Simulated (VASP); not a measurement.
BaZr2O3: single point with PBE

The system is BaZr2O3.

```
Ba Zr O
1.0
     4.72785    0.00000    0.00000
     0.00000    4.72785    0.00000
     0.00000    0.00000    5.62313
Ba Zr O
1 2 3
Direct
  0.50000 0.50000 0.00000
  0.00000 0.00000 0.00000
  0.00000 0.00000 0.50000
  0.50000 0.50000 0.50000
  0.00000 0.50000 0.00000
  0.50000 0.00000 0.00000
```

The cell was generated, and may not be a known phase.

```yaml
Program: VASP 6.6.1
Task: single point
Functional: PBE
Potentials_or_basis: VASP PAW PBE potentials, release 64 (Ba_sv, Zr_sv, O)
Cutoff: 600 eV
k_mesh: 3 × 3 × 2
Occupations: gaussian, width 0.15 eV
Spin: no spin polarisation
Dipole_correction: no
Further_INCAR_settings: ALGO = Normal; EDIFF = 1e-06; NBANDS = 35
```

```yaml
Pressure: 1.8 GPa
Band_gap_on_the_k_mesh: zero (bands 26 and 27 overlap by 0.49 eV)
```

Stress tensor (GPa, compression positive):
```
2.27 0.00 0.00
0.00 2.27 0.00
0.00 0.00 0.88
```

Levels at points of the mesh, in eV from the Fermi level:
```
           k point  band 22  band 23  band 24  band 25  band 26  band 27  band 28  band 29  band 30  band 31
(0.00, 0.00, 0.00)    -1.43    -1.36    -1.36    -0.61    -0.31    -0.27    -0.26    -0.26    -0.02     1.07
(0.00, 0.00, 0.50)    -1.57    -0.28    -0.28    -0.07     0.14     0.30     0.32     0.36     0.36     0.37
```

Run time: 61 s on 1 thread of Intel Xeon 8481C, on a shared host, peak memory 0.27 GiB.

Caveat: the k points lie up to 0.56 Å⁻¹ apart; spin-orbit coupling is left out, which moves the levels of the heavy elements.
